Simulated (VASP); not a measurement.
Crystal: SnSe2.

```xyz
3
Lattice="3.8251 0.0000 0.0000 -1.9126 3.3127 0.0000 0.0000 0.0000 6.2271" Properties=species:S:1:pos:R:3 pbc="T T T"
Sn    0.0000    0.0000    0.0000
Se    0.0000    2.2085    1.5759
Se    1.9126    1.1042    4.6511
```

Base run:

| Quantity | Value |
| --- | --- |
| Program | VASP 6.6.1 |
| Functional | PBE |
| Potentials or basis | VASP PAW PBE potentials, release 64 (Sn_d, Se) |
| Cutoff | 500 eV |
| k mesh | 6 × 6 × 4 |
| Occupations | fermi-dirac, width 0.2 eV |
| Spin | no spin polarisation |

Its results: band gap on the k mesh 0.79 eV (least direct gap 1.13 eV); pressure 3.2 GPa; largest force 0.313 eV/Å.

**Question.** After a change of settings the same cell gave: band gap on the k mesh 0.72 eV (least direct gap 1.03 eV); pressure 0.1 GPa; largest force 0.092 eV/Å. Which change was it?
A. occupations from fermi-dirac, width 0.2 eV to methfessel-paxton, width 0.001 eV
B. occupations from fermi-dirac, width 0.2 eV to gaussian, width 0.01 eV; further incar settings from ALGO = Normal; EDIFF = 1e-06; NBANDS = 20 to ALGO = Normal; EDIFF = 1e-06; NBANDS = 20; ISYM = 0
C. functional from PBE to PBEsol; occupations from fermi-dirac, width 0.2 eV to gaussian, width 0.01 eV

**Answer.** C.

Caveats: semilocal functionals underestimate gaps, and a narrow one can read as zero; spin-orbit coupling is left out, which moves the levels of the heavy elements; this functional lacks dispersion, which binds layers or chains, so the pressure and a relaxed spacing across them are unreliable; the cell stands under pressure (at least some runs); the PAW data sets were made with another functional, which shifts forces and pressure a little (at least some runs).

Wall time of the runs with 3 atoms in the input: PBE single point (3 runs), 20 s to 1.9 min each; PBEsol single point, 28 s; PBE+D3(BJ) single point, 32 s. They ran on one MPI rank of Intel Xeon (Emerald Rapids) or Intel Xeon 8481C. Launch command: `mpirun -np 1 vasp_std > vasp.out`. Each time covers all that its run computed. The hosts were shared with other jobs, which can slow a run.
